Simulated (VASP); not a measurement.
# TaSe2 (v_r1.a) in VASP: single point with PBEsol+D3(BJ)

Aim: the single point of TaSe2 (v_r1.a) with PBEsol+D3(BJ).

Program: VASP 6.6.1. These are calculated values, not measurements. Logs are shortened: lines on timing, memory, paths and dates and some standing lists are left out, and cuts for length are marked.

## (1) The cell of the first run

The cell holds a slab with vacuum, 3 atoms: a = 3.368 Å, b = 3.368 Å, c = 25.020 Å, α = 90.00°, β = 90.00°, γ = 120.00°.

## (2) Single point, PBEsol+D3(BJ)

INCAR

```
PREC     = Accurate       # precision mode
ENCUT    = 400            # plane-wave cutoff, eV
EDIFF    = 1E-6           # SCF threshold, eV
ISMEAR   = 0              # smearing method
SIGMA    = 0.04           # smearing width, eV
LREAL    = False          # projectors in reciprocal space
LASPH    = True           # aspherical terms in the spheres
NELM     = 120            # most SCF steps
ALGO     = Normal         # electronic algorithm
ISIF     = 2              # what is computed and relaxed
LWAVE    = False          # write WAVECAR
LCHARG   = True           # write CHGCAR
LDIPOL   = True         
IDIPOL   = 3            
DIPOL    = 0.5 0.5 0.376
GGA      = PS             # functional
IVDW     = 12             # dispersion correction
LELF     = True           # ELF
LVHAR    = True         
LVACPOTAV= True         
NBANDS   = 18             # bands
GGA_COMPAT= False        
NELMDL   = -8
```

KPOINTS

```
regular mesh
0
Gamma
  12 12 1
```

POSCAR

```
TaSe2
1.0
    3.3683163417      0.0000000000      0.0000000000
   -1.6841581709      2.9170475199      0.0000000000
    0.0000000000      0.0000000000     25.0200000000
Se Ta
2 1
Direct
    0.6666666667      0.3333333333      0.3087480628
    0.6666666667      0.3333333333      0.4429782847
    0.3333333333      0.6666666667      0.3762366442
```

Potentials or basis: VASP PAW PBE potentials, release 64 (Se, Ta_pv).

On the command line:

```bash
$ cat potpaw_PBE.64/Se/POTCAR potpaw_PBE.64/Ta_pv/POTCAR > POTCAR
$ mpirun -np 1 vasp_std > vasp.out
```

OUTCAR:

```text
PREC = Accurate
   ENCUT = 400
   EDIFF = 1E-6
   ISMEAR = 0
   LREAL = False
   LASPH = True
   NELM = 120
   ISIF = 2
   GGA = PS
   IVDW = 12
   NELMDL = -8
 IVDW          = 12

 ion  position               nearest neighbor table
   1  0.667  0.333  0.309-   3 2.58   3 2.58   3 2.58
   2  0.667  0.333  0.443-   3 2.56   3 2.56   3 2.56
   3  0.333  0.667  0.376-   2 2.56   2 2.56   2 2.56   1 2.58   1 2.58   1 2.58

  LATTYP: Found a hexagonal cell.
 ALAT       =     3.3683163417
 C/A-ratio  =     7.4280434086

  Lattice vectors:

 A1 = (   3.3683163417,   0.0000000000,   0.0000000000)
 A2 = (  -1.6841581709,   2.9170475199,   0.0000000000)
 A3 = (   0.0000000000,   0.0000000000,  25.0200000000)

Analysis of symmetry for initial positions (statically):
=====================================================================
 Subroutine PRICEL returns:
 Original cell was already a primitive cell.

 Routine SETGRP: Setting up the symmetry group for a
 hexagonal supercell.

 Subroutine GETGRP returns: Found  6 space group operations
 (whereof  6 operations were pure point group operations)
 out of a pool of 24 trial point group operations.

The static configuration has the point symmetry C_3v.

Analysis of symmetry for dynamics (positions and initial velocities):
=====================================================================
 Subroutine PRICEL returns:
 Original cell was already a primitive cell.

 Routine SETGRP: Setting up the symmetry group for a
 hexagonal supercell.

 Subroutine GETGRP returns: Found  6 space group operations
 (whereof  6 operations were pure point group operations)
 out of a pool of 24 trial point group operations.

The dynamic configuration has the point symmetry C_3v.

 Subroutine INISYM returns: Found  6 space group operations
 (whereof  6 operations are pure point group operations),
 and found     1 'primitive' translations

----------------------------------------------------------------------------------------

                                     Primitive cell

  volume of cell :     245.8350

  direct lattice vectors                    reciprocal lattice vectors
     3.368316342  0.000000000  0.000000000     0.296884229  0.171406190  0.000000000
    -1.684158171  2.917047520  0.000000000     0.000000000  0.342812379  0.000000000
     0.000000000  0.000000000 25.020000000     0.000000000  0.000000000  0.039968026

  length of vectors
     3.368316342  3.368316342 25.020000000     0.342812379  0.342812379  0.039968026

  position of ions in fractional coordinates (direct lattice)
     0.666666667  0.333333333  0.308748063
     0.666666667  0.333333333  0.442978285
     0.333333333  0.666666667  0.376236644

  ion indices of the primitive-cell ions
   primitive index   ion index
                 1           1
                 2           2
                 3           3

----------------------------------------------------------------------------------------

 KPOINTS: regular mesh

Automatic generation of k-mesh.
 Grid dimensions read from file:
 generate k-points for:   12   12    1

 Generating k-lattice:

  Cartesian coordinates                     Fractional coordinates (reciprocal lattice)
     0.024740352  0.014283849  0.000000000     0.083333333  0.000000000  0.000000000
     0.000000000  0.028567698  0.000000000     0.000000000  0.083333333  0.000000000
     0.000000000  0.000000000  0.039968026     0.000000000  0.000000000  1.000000000

  Length of vectors
     0.028567698  0.028567698  0.039968026

  Shift w.r.t. Gamma in fractional coordinates (k-lattice)
     0.000000000  0.000000000  0.000000000

 Subroutine IBZKPT returns following result:
 ===========================================

 Found     19 irreducible k-points:

 Following reciprocal coordinates:
            Coordinates               Weight
  0.000000  0.000000  0.000000      1.000000
  0.083333  0.000000  0.000000      6.000000
  0.166667  0.000000  0.000000      6.000000
  0.250000  0.000000  0.000000      6.000000
  0.333333  0.000000  0.000000      6.000000
  0.416667  0.000000  0.000000      6.000000
[... 11 lines left out ...]
  0.333333  0.250000  0.000000     12.000000
  0.333333  0.333333  0.000000      2.000000
   k-points           NKPTS =     19   k-points in BZ     NKDIM =     19   number of bands    NBANDS=     18
   number of dos      NEDOS =    301   number of ions     NIONS =      3
   total plane-waves  NPLWV =  96768
   dimension x,y,z NGX =    24 NGY =   24 NGZ =  168
   dimension x,y,z NGXF=    48 NGYF=   48 NGZF=  336
   ions per type =               2   1
   NGX,Y,Z   is equivalent  to a cutoff of  11.85, 11.85, 11.16 a.u.
   NGXF,Y,Z  is equivalent  to a cutoff of  23.69, 23.69, 22.33 a.u.
 SYSTEM =  unknown system
   PREC   = accura    normal or accurate (medium, high low for compatibility)
   ISTART =      0    job   : 0-new  1-cont  2-samecut
   ICHARG =      2    charge: 1-file 2-atom 10-const
   ISPIN  =      1    spin polarized calculation?
   LNONCOLLINEAR =      F non collinear calculations
   LSORBIT =      F    spin-orbit coupling
   LASPH  =      T    aspherical Exc in radial PAW
   ENCUT  =  400.0 eV  29.40 Ry    5.42 a.u.   5.49  5.49 40.80*2*pi/ulx,y,z
   NELM   =    120;   NELMIN=  2; NELMDL= -8     # of ELM steps
   EDIFF  = 0.1E-05   stopping-criterion for ELM
   LREAL  =      F    real-space projection
   EDIFFG = 0.1E-04   stopping-criterion for IOM
   NSW    =      0    number of steps for IOM
   IBRION =     -1    ionic relax: 0-MD 1-quasi-New 2-CG
   NFREE  =      0    steps in history (QN), initial steepest desc. (CG)
   ISIF   =      2    stress and relaxation
   ISYM   =      2    0-nonsym 1-usesym 2-fastsym
   POTIM  = 0.5000    time-step for ionic-motion
   TEBEG  =    0.0;   TEEND  =   0.0 temperature during run
   PSTRESS=    0.0 pullay stress
   NELECT =      23.0000    total number of electrons
   NUPDOWN=      -1.0000    fix difference up-down
   EMIN   =  10.00;   EMAX   =-10.00  energy-range for DOS
   EFERMI =   0.00;   METHOD = LEGACY
   ISMEAR =     0;   SIGMA  =   0.04  broadening in eV -4-tet -1-fermi 0-gaus
   EFERMI_NEDOS =   21; number of points for ismear=-14 and -15
   IALGO  =     38    algorithm
   IMIX   =      4    mixing-type and parameters
     AMIX     =   0.40;   BMIX     =  1.00
     AMIX_MAG =   1.60;   BMIX_MAG =  1.00
  volume/ion in A,a.u.               =      81.94       552.99
  Fermi-wavevector in a.u.,A,eV,Ry     =   0.743195  1.404435  7.515029  0.552339
  Thomas-Fermi vector in A             =   1.838253
   LORBIT       =      0    0 simple, 1 ext, 2 COOP (PROOUT), +10 PAW based schemes
   GGA     = PS    functional components
   LHFCALC =     F    Hartree Fock is set to
   AEXX    =    0.0000 exact exchange contribution
   IVDW    =    12    specifies the selected vdW correction
   LEPSILON=     F    determine dielectric tensor
   LRPA    =     F    only Hartree local field effects (RPA)
 non-spin polarized calculation
 Gauss-broadening in eV      SIGMA  =   0.04
  energy-cutoff  :      400.00
  volume of cell :      245.83
 maximum number of plane-waves:      4537
 NGX is ok and might be reduce to    24
   NGX = 11   NGY = 11   NGZ = 81

 dipolmoment           0.000000      0.000000      0.000410 electrons x Angstroem

 number of electron      23.0000008 magnetization

 dipolmoment           0.000000      0.000000     -0.001833 electrons x Angstroem

 Free energy of the ion-electron system (eV)
  ---------------------------------------------------
  ext. energy  EPLUGINS =         0.00000000
  ---------------------------------------------------
  free energy    TOTEN  =       -22.65431748 eV

  energy without entropy =      -22.65249220  energy(sigma->0) =      -22.65340484

 E-fermi :  -2.9173     XC(G=0):  -3.1326

 val. band max:       -2.9403349550   @ k =   0.2500   0.1667   0.0000
 cond. band min:      -2.8332668339   @ k =   0.1667   0.0833   0.0000
 fundamental gap:      0.1070681211
 Fermi energy:        -2.9173444123

 k-point     1 :       0.0000    0.0000    0.0000
  band No.  band energies     occupation
      1     -37.3118      2.00000
      2     -37.1881      2.00000
      3     -37.1881      2.00000
      4     -17.1650      2.00000
      5     -15.8964      2.00000
      6      -8.5852      2.00000
[... 10 lines left out ...]
     17       1.5628      0.00000
     18       2.2321      0.00000

 k-point     2 :       0.0833    0.0000    0.0000
  band No.  band energies     occupation
      1     -37.3081      2.00000
      2     -37.2066      2.00000
      3     -37.1923      2.00000
      4     -17.0666      2.00000
      5     -15.8528      2.00000
      6      -8.4562      2.00000
[... 10 lines left out ...]
     17       2.0149      0.00000
     18       2.3693      0.00000

 k-point     3 :       0.1667    0.0000    0.0000
  band No.  band energies     occupation
      1     -37.2979      2.00000
      2     -37.2567      2.00000
      3     -37.2038      2.00000
      4     -16.7859      2.00000
      5     -15.7285      2.00000
      6      -8.0977      2.00000
[... 10 lines left out ...]
     17       2.5560      0.00000
     18       2.7462      0.00000

 k-point     4 :       0.2500    0.0000    0.0000
  band No.  band energies     occupation
      1     -37.3243      2.00000
      2     -37.2839      2.00000
      3     -37.2195      2.00000
      4     -16.3684      2.00000
      5     -15.5449      2.00000
      6      -7.6492      2.00000
[... 10 lines left out ...]
     17       3.0590      0.00000
     18       3.3222      0.00000

 k-point     5 :       0.3333    0.0000    0.0000
  band No.  band energies     occupation
      1     -37.3910      2.00000
      2     -37.2700      2.00000
      3     -37.2351      2.00000
      4     -15.8969      2.00000
      5     -15.3415      2.00000
      6      -7.8818      2.00000
[... 10 lines left out ...]
     17       3.3243      0.00000
     18       3.9852      0.00000

 k-point     6 :       0.4167    0.0000    0.0000
  band No.  band energies     occupation
      1     -37.4392      2.00000
      2     -37.2597      2.00000
      3     -37.2465      2.00000
      4     -15.5020      2.00000
      5     -15.1762      2.00000
      6      -8.4748      2.00000
[... 202 lines left out ...]
 k-point    16 :       0.4167    0.1667    0.0000
  band No.  band energies     occupation
      1     -37.4349      2.00000
      2     -37.2926      2.00000
      3     -37.2527      2.00000
      4     -15.2268      2.00000
      5     -15.0446      2.00000
      6      -8.3318      2.00000
[... 10 lines left out ...]
     17       2.5764      0.00000
     18       5.3030      0.00000

 k-point    17 :       0.2500    0.2500    0.0000
  band No.  band energies     occupation
      1     -37.4074      2.00000
      2     -37.3015      2.00000
      3     -37.2560      2.00000
      4     -15.3724      2.00000
      5     -15.1030      2.00000
      6      -7.8929      2.00000
[... 10 lines left out ...]
     17       3.7095      0.00000
     18       4.7409      0.00000

 k-point    18 :       0.3333    0.2500    0.0000
  band No.  band energies     occupation
      1     -37.4108      2.00000
      2     -37.3282      2.00000
      3     -37.2508      2.00000
      4     -15.1596      2.00000
      5     -15.0044      2.00000
      6      -7.9237      2.00000
[... 10 lines left out ...]
     17       3.1954      0.00000
     18       4.5678      0.00000

 k-point    19 :       0.3333    0.3333    0.0000
  band No.  band energies     occupation
      1     -37.3910      2.00000
      2     -37.3593      2.00000
      3     -37.2490      2.00000
      4     -15.0839      2.00000
      5     -14.9645      2.00000
      6      -7.7241      2.00000
[... 10 lines left out ...]
     17       3.3816      0.00000
     18       3.9946      0.00000

------------------------ aborting loop because EDIFF is reached ----------------------------------------

 vacuum level on the upper side and lower side of the slab       (xc-potential included)        -0.130        -0.104

 Edisp (eV)   -0.83917

 E8    (eV) :    -0.5898

  FORCE on cell =-STRESS in cart. coord.  units (eV):
  Direction    XX          YY          ZZ          XY          YZ          ZX
  --------------------------------------------------------------------------------------
  -------------------------------------------------------------------------------------
  Total       0.79692     0.79692     0.17857    -0.00000     0.00000     0.00000
  in kB       5.19376     5.19376     1.16378    -0.00000     0.00000     0.00000
  external pressure =        3.85 kB  Pullay stress =        0.00 kB

 VOLUME and BASIS-vectors are now :
 -----------------------------------------------------------------------------
  energy-cutoff  :      400.00
  volume of cell :      245.83
      direct lattice vectors                 reciprocal lattice vectors
     3.368316342  0.000000000  0.000000000     0.296884229  0.171406190  0.000000000
    -1.684158171  2.917047520  0.000000000     0.000000000  0.342812379  0.000000000
     0.000000000  0.000000000 25.020000000     0.000000000  0.000000000  0.039968026

 POSITION                                       TOTAL-FORCE (eV/Angst)
 -----------------------------------------------------------------------------------
      1.68416      0.97235      7.72488        -0.000000     -0.000000      0.041600
      1.68416      0.97235     11.08332        -0.000000     -0.000000      0.166630
     -0.00000      1.94470      9.41344         0.000000      0.000000     -0.208230
 -----------------------------------------------------------------------------------
    total drift:                                0.000000     -0.000000      0.000314

  FREE ENERGIE OF THE ION-ELECTRON SYSTEM (eV)
  ---------------------------------------------------
  free  energy   TOTEN  =       -23.4934899658 eV

  energy  without entropy=      -23.4916646881  energy(sigma->0) =      -23.49257733

 vacuum level on the upper side and lower side of the slab         2.465         2.499
```

Wall time 88 s (1 thread of Intel Xeon Platinum 8375C at 2.90GHz (Ice Lake), shared host); peak memory 0.32 GiB.

What came out:

| Quantity | Value |
| --- | --- |
| Free energy | -23.4935 eV |
| Largest force | 0.208 eV/Å |
| Dispersion energy per atom | -0.280 eV |
| Work function of the upper face | 5.38 eV |
| Work function of the lower face | 5.42 eV |

Forces on the atoms (eV/Å):
```
Se   0.000  0.000  0.042
Se   0.000  0.000  0.167
Ta   0.000  0.000 -0.208
```

Caveat: the PAW data sets were made with another functional, which shifts forces and pressure a little; spin-orbit coupling is left out, which moves the levels of the heavy elements.
